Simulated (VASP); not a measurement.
A run of VASP 6.6.1 is set up as follows.

The input INCAR:

```
SYSTEM = Si2Mo
PREC = Accurate
ENCUT = 600
EDIFF = 1E-6
ISMEAR = 0
SIGMA = 0.01
LREAL = .False.
LASPH = .True.
NELM = 100
ALGO = Normal
ISIF = 3
LWAVE = .False.
LCHARG = .False.
GGA = CA
IBRION = 2
NSW = 100
EDIFFG = -0.005
```

File KPOINTS:

```
regular mesh
0
Gamma
  9 9 6
  0 0 0
```

File POSCAR:

```
Si2Mo
1.0
    4.5505415691      0.0000000000      0.0000000000
   -2.2752707846      3.9408845998      0.0000000000
    0.0000000000      0.0000000000      6.5313770043
Si Mo
6 3
Direct
    0.1642264869      0.8357735131      0.8333333333
    0.3284529739      0.1642264869      0.1666666667
    0.8357735131      0.6715470261      0.5000000000
    0.8357735131      0.1642264869      0.8333333333
    0.6715470261      0.8357735131      0.1666666667
    0.1642264869      0.3284529739      0.5000000000
    0.5000000000      0.0000000000      0.5000000000
    0.0000000000      0.5000000000      0.1666666667
    0.5000000000      0.5000000000      0.8333333333
```

Potentials or basis: VASP PAW LDA potentials, release 64 (Si, Mo_sv).

Run with:

```sh
$ cat potpaw_LDA.64/Si/POTCAR potpaw_LDA.64/Mo_sv/POTCAR > POTCAR
$ mpirun -np 1 vasp_std > vasp.out
```

Q: Estimate the relaxed volume.

A: 13.05 Å³/atom.

Q: Estimate the relaxed cell.

A: a = 4.555 Å, b = 4.555 Å, c = 6.538 Å, α = 90.00°, β = 90.00°, γ = 120.00°.

Q: Predict the band gap on the k mesh.

A: 0.15 eV (least direct gap 0.58 eV).

Q: What does it give for the space group after relaxing (to 0.1 Å)?

A: P6_222 (No. 180).

The path:
```tsv
step	energy change (eV)	largest force (eV/Å)	pressure (GPa)	volume (Å³)
1	0.0000	0.0062	0.63	117.13
2	0.0012	0.0027	-1.05	118.00
3	-0.0007	0.0029	-0.01	117.45
```

A k mesh can miss the band edges.

Cost: the LDA cell relaxation behind this (9 atoms in its input) took 4.3 min of wall time on one MPI rank of Intel Xeon 6975P-C (Granite Rapids). The host was shared, so the time is rough.
